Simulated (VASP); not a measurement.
# Pb (Fd-3m) in VASP: a series of runs, part 2 of 2

VASP 6.6.1.

## Step 3: Electric field gradients, LDA

The input, INCAR:

```
ALGO = Normal ; EDIFF = 1E-8
ENCUT = 400 ; GGA_COMPAT = F
ISIF = 2 ; ISMEAR = -1
LASPH = T ; LCHARG = F
LEFG = T ; LREAL = F
LWAVE = F ; NBANDS = 21
NELM = 120 ; PREC = Accurate
SIGMA = 0.05
```

The input, KPOINTS:

```
k-points
0
Gamma
  9 9 9
```

The input, POSCAR:

```
Pb
1.0
    0.0000000000      3.5278039657      3.5278039657
    3.5278039657      0.0000000000      3.5278039657
    3.5278039657      3.5278039657      0.0000000000
Pb
2
Direct
    0.0000000000      0.0000000000      0.0000000000
    0.2500000000      0.2500000000      0.2500000000
```

Potentials or basis: VASP PAW LDA potentials, release 64 (Pb_d).

Launch:

```sh
$ cat potpaw_LDA.64/Pb_d/POTCAR > POTCAR
$ mpirun -np 1 vasp_std > vasp.out
```

OUTCAR:

```text
EDIFF = 1E-8
   ENCUT = 400
   ISIF = 2
   ISMEAR = -1
   LASPH = T
   LREAL = F
   NELM = 120
   PREC = Accurate

 ion  position               nearest neighbor table
   1  0.000  0.000  0.000-   2 3.06   2 3.06   2 3.06   2 3.06
   2  0.250  0.250  0.250-   1 3.06   1 3.06   1 3.06   1 3.06

  LATTYP: Found a face centered cubic cell.
 ALAT       =     7.0556079314

  Lattice vectors:

 A1 = (   0.0000000000,   3.5278039657,   3.5278039657)
 A2 = (   3.5278039657,   0.0000000000,   3.5278039657)
 A3 = (   3.5278039657,   3.5278039657,   0.0000000000)

Analysis of symmetry for initial positions (statically):
=====================================================================
 Subroutine PRICEL returns:
 Original cell was already a primitive cell.

 Routine SETGRP: Setting up the symmetry group for a
 face centered cubic supercell.

 Subroutine GETGRP returns: Found 48 space group operations
 (whereof 24 operations were pure point group operations)
 out of a pool of 48 trial point group operations.

The static configuration has the point symmetry T_d .
 The point group associated with its full space group is O_h .

Analysis of symmetry for dynamics (positions and initial velocities):
=====================================================================
 Subroutine PRICEL returns:
 Original cell was already a primitive cell.

 Routine SETGRP: Setting up the symmetry group for a
 face centered cubic supercell.

 Subroutine GETGRP returns: Found 48 space group operations
 (whereof 24 operations were pure point group operations)
 out of a pool of 48 trial point group operations.

The dynamic configuration has the point symmetry T_d .
 The point group associated with its full space group is O_h .

 Subroutine INISYM returns: Found 48 space group operations
 (whereof 24 operations are pure point group operations),
 and found     1 'primitive' translations

----------------------------------------------------------------------------------------

                                     Primitive cell

  volume of cell :      87.8099

  direct lattice vectors                    reciprocal lattice vectors
     0.000000000  3.527803966  3.527803966    -0.141731231  0.141731231  0.141731231
     3.527803966  0.000000000  3.527803966     0.141731231 -0.141731231  0.141731231
     3.527803966  3.527803966  0.000000000     0.141731231  0.141731231 -0.141731231

  length of vectors
     4.989068214  4.989068214  4.989068214     0.245485694  0.245485694  0.245485694

  position of ions in fractional coordinates (direct lattice)
     0.000000000  0.000000000  0.000000000
     0.250000000  0.250000000  0.250000000

  ion indices of the primitive-cell ions
   primitive index   ion index
                 1           1
                 2           2

----------------------------------------------------------------------------------------

 KPOINTS: k-points

Automatic generation of k-mesh.
 Grid dimensions read from file:
 generate k-points for:    9    9    9

 Generating k-lattice:
[... 68 lines left out ...]
   ISIF   =      2    stress and relaxation
   ISYM   =      2    0-nonsym 1-usesym 2-fastsym
   POTIM  = 0.5000    time-step for ionic-motion
   TEBEG  =    0.0;   TEEND  =   0.0 temperature during run
   PSTRESS=    0.0 pullay stress
   NELECT =      28.0000    total number of electrons
   NUPDOWN=      -1.0000    fix difference up-down
   EMIN   =  10.00;   EMAX   =-10.00  energy-range for DOS
   EFERMI =   0.00;   METHOD = LEGACY
   ISMEAR =    -1;   SIGMA  =   0.05  broadening in eV -4-tet -1-fermi 0-gaus
   EFERMI_NEDOS =   21; number of points for ismear=-14 and -15
   IALGO  =     38    algorithm
   IMIX   =      4    mixing-type and parameters
     AMIX     =   0.40;   BMIX     =  1.00
     AMIX_MAG =   1.60;   BMIX_MAG =  1.00
  volume/ion in A,a.u.               =      43.90       296.29
  Fermi-wavevector in a.u.,A,eV,Ry     =   1.118441  2.113547 17.019666  1.250910
  Thomas-Fermi vector in A             =   2.255072
   LORBIT       =      0    0 simple, 1 ext, 2 COOP (PROOUT), +10 PAW based schemes
   GGA     = CA    functional components
   LHFCALC =     F    Hartree Fock is set to
   AEXX    =    0.0000 exact exchange contribution
   IVDW    =     0    specifies the selected vdW correction
   LEPSILON=     F    determine dielectric tensor
   LRPA    =     F    only Hartree local field effects (RPA)
 non-spin polarized calculation
  energy-cutoff  :      400.00
  volume of cell :       87.81
 maximum number of plane-waves:      1639
 NGX is ok and might be reduce to    36
   NGX = 17   NGY = 17   NGZ = 17

 number of electron      28.0000007 magnetization

 Free energy of the ion-electron system (eV)
  ---------------------------------------------------
  ext. energy  EPLUGINS =         0.00000000
  ---------------------------------------------------
  free energy    TOTEN  =        -7.82061796 eV

  energy without entropy =       -7.81660445  energy(sigma->0) =       -7.81861121

 E-fermi :   3.4197     XC(G=0):  -8.4431

 val. band max:        3.2638730685   @ k =   0.1111   0.1111   0.0000
 cond. band min:       3.5131318589   @ k =  -0.1111   0.1111   0.0000
 fundamental gap:      0.2492587905
 Fermi energy:         3.4196537040

 k-point     1 :       0.0000    0.0000    0.0000
  band No.  band energies     occupation
      1     -13.6335      2.00000
      2     -13.6335      2.00000
      3     -13.6335      2.00000
      4     -13.5659      2.00000
      5     -13.5659      2.00000
      6     -13.2108      2.00000
[... 565 lines left out ...]
     20      11.7280      0.00000
     21      13.2964      0.00000

 [... further k-points ...]

------------------------ aborting loop because EDIFF is reached ----------------------------------------

  FORCE on cell =-STRESS in cart. coord.  units (eV):
  Direction    XX          YY          ZZ          XY          YZ          ZX
  --------------------------------------------------------------------------------------
  -------------------------------------------------------------------------------------
  Total       -1.4603996     -1.4603996     -1.4603996      0.0000000      0.0000000     -0.0000000
  in kB      -26.6464257    -26.6464257    -26.6464257      0.0000000      0.0000000     -0.0000000
  external PRESSURE =     -26.6464257 kB  Pullay stress =       0.0000000 kB

 VOLUME and BASIS-vectors are now :
 -----------------------------------------------------------------------------
  energy-cutoff  :      400.00
  volume of cell :       87.81
      direct lattice vectors                 reciprocal lattice vectors
     0.000000000  3.527803966  3.527803966    -0.141731231  0.141731231  0.141731231
     3.527803966  0.000000000  3.527803966     0.141731231 -0.141731231  0.141731231
     3.527803966  3.527803966  0.000000000     0.141731231  0.141731231 -0.141731231

 POSITION                                       TOTAL-FORCE (eV/Angst)
 -----------------------------------------------------------------------------------
      0.00000      0.00000      0.00000        -0.000000     -0.000000     -0.000000
      1.76390      1.76390      1.76390         0.000000      0.000000      0.000000
 -----------------------------------------------------------------------------------
    total drift:                                0.000000      0.000000      0.000000

  FREE ENERGIE OF THE ION-ELECTRON SYSTEM (eV)
  ---------------------------------------------------
  free  energy   TOTEN  =        -7.8206179638 eV

  energy  without entropy=       -7.8166044488  energy(sigma->0) =       -7.81861121

 Electric field gradients (V/A^2)
---------------------------------------------------------------------
 ion       V_xx      V_yy      V_zz      V_xy      V_xz      V_yz
---------------------------------------------------------------------
   1      -0.000    -0.000     0.000     0.002     0.002     0.002
   2      -0.000    -0.000     0.000     0.002     0.002     0.002
---------------------------------------------------------------------

 Electric field gradients after diagonalization (V/A^2)
 (convention: |V_zz| > |V_xx| > |V_yy|)
----------------------------------------------------------------------
 ion       V_xx      V_yy      V_zz     asymmetry (V_yy - V_xx)/ V_zz
----------------------------------------------------------------------
   1      -0.002    -0.002     0.003       0.000
   2      -0.002    -0.002     0.003       0.000
----------------------------------------------------------------------

           NMR quadrupolar parameters

 Cq : quadrupolar parameter    Cq=e*Q*V_zz/h
 eta: asymmetry parameters     (V_yy - V_xx)/ V_zz
 Q  : nuclear electric quadrupole moment in mb (millibarn)
----------------------------------------------------------------------
 ion       Cq(MHz)       eta       Q (mb)
----------------------------------------------------------------------
   1       0.000       0.000       1.000
   2       0.000       0.000       1.000
----------------------------------------------------------------------
```

Wall time 35 s (1 thread of Intel Xeon 8481C, shared host); peak memory 0.18 GiB.

Results:

```yaml
Free_energy: -7.8206 eV
Pressure: -2.7 GPa
Band_gap_on_the_k_mesh: zero (bands 14 and 15 overlap by 1.01 eV)
Largest_electric_field_gradient_by_atom: under 0.05 V/Å² on every atom
```

Levels at points of the mesh, in eV from the Fermi level:
```tsv
k point	band 12	band 13	band 14	band 15	band 16	band 17
(0.00, 0.00, 0.00)	-4.39	0.33	0.33	0.33	2.30	2.30
```

Caveat: spin-orbit coupling is left out, which moves the levels of the heavy elements.

The gap in the log of VASP goes by the Fermi energy; the results here count the filled bands.